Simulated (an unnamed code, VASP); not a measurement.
**PtSe2: VASP beside the unnamed code**

Contents of INCAR:

```
  PREC = Accurate
  ENCUT = 600
  EDIFF = 1E-6
  ISMEAR = -1
  SIGMA = 0.05
  LREAL = F
  LASPH = T
  NELM = 80
  ALGO = Normal
  ISIF = 3
  LWAVE = F
  LCHARG = F
  GGA = RP
  IVDW = 13
  IBRION = 2
  NSW = 60
  EDIFFG = -0.01
```

KPOINTS

```
Automatic mesh
0
Gamma
  8 8 5
```

POSCAR

```
PtSe2
1.0
    3.7240000000      0.0000000000      0.0000000000
   -1.8620000000      3.2250786037      0.0000000000
    0.0000000000      0.0000000000      5.0620000000
Pt Se
1 2
Direct
    0.0000000000      0.0000000000      0.0000000000
    0.6666666667      0.3333333333      0.7500000000
    0.3333333333      0.6666666667      0.2500000000
```

The input input.yaml:

```yaml
crystal:
  lattice:
    - [3.724, 0.0, 0.0]
    - [-1.862, 3.2250786037, 0.0]
    - [0.0, 0.0, 5.062]
  atoms:
    - { symbol: Pt, position: [0.0, 0.0, 0.0] }
    - { symbol: Se, position: [0.6666666667, 0.3333333333, 0.75] }
    - { symbol: Se, position: [0.3333333333, 0.6666666667, 0.25] }
hamiltonian:
  xc: rpbe
  pseudopotentials: { kind: paw }
  dispersion: d4
kpoints:
  mp_grid: { grid: [8, 8, 5] }
scf:
  occupations: { method: fermi_dirac, width: 0.05 }
output:
  forces: true
  stress: true
relax:
  f_tol: 0.01
  max_steps: 40
  cell: { stress_tol: 0.05 }
```

Alike in both runs: task relaxation of cell and atoms; functional RPBE; dispersion D4; k mesh 8 × 8 × 5; occupations fermi-dirac, width 0.05 eV; no spin polarisation.

|  | VASP | unnamed code |
| --- | --- | --- |
| version | VASP 6.6.1 | unnamed code |
| potentials or method | VASP PAW PBE potentials, release 64 (Pt, Se) | unnamed-code PAW |
| plane-wave cutoff (eV) | 600 | 420 |
| valence electrons in the cell | 22 | 50 |

|  | VASP | unnamed code | unnamed code less VASP |
| --- | --- | --- | --- |
| relaxed volume (Å³/atom) | 19.06 | 19.09 | +0.024 |
| relaxed length of the cell vector where the two differ most in proportion (Å) | 4.684 | 4.689 | +0.0046 |

VASP's potentials were made for PBE, not for RPBE. VASP's potentials hold 22 valence electrons a cell and the unnamed code's 50, so a difference there can come from the potentials and not from the codes.

Neither program's run includes spin-orbit coupling. Noted on the unnamed code's run: the plane-wave basis is chosen anew once the cell has moved, so the energies of steps on either side of that aren't comparable.

How long it took:

- unnamed code: 27 s of wall time on 2 threads of an Intel Xeon at 2.5 GHz (Skylake/Cascade Lake), started by `dft run input.yaml --threads 2 --pin off --max-ram 5632MiB --backend cpu --events-out ev --progress --plain --runs-dir out`.

Each time is that of a single run on a host shared with other jobs, which can slow it. The unnamed code's time covers its whole relaxation, of 7 steps. The unnamed code was a development build. These times show the scale of the cost.
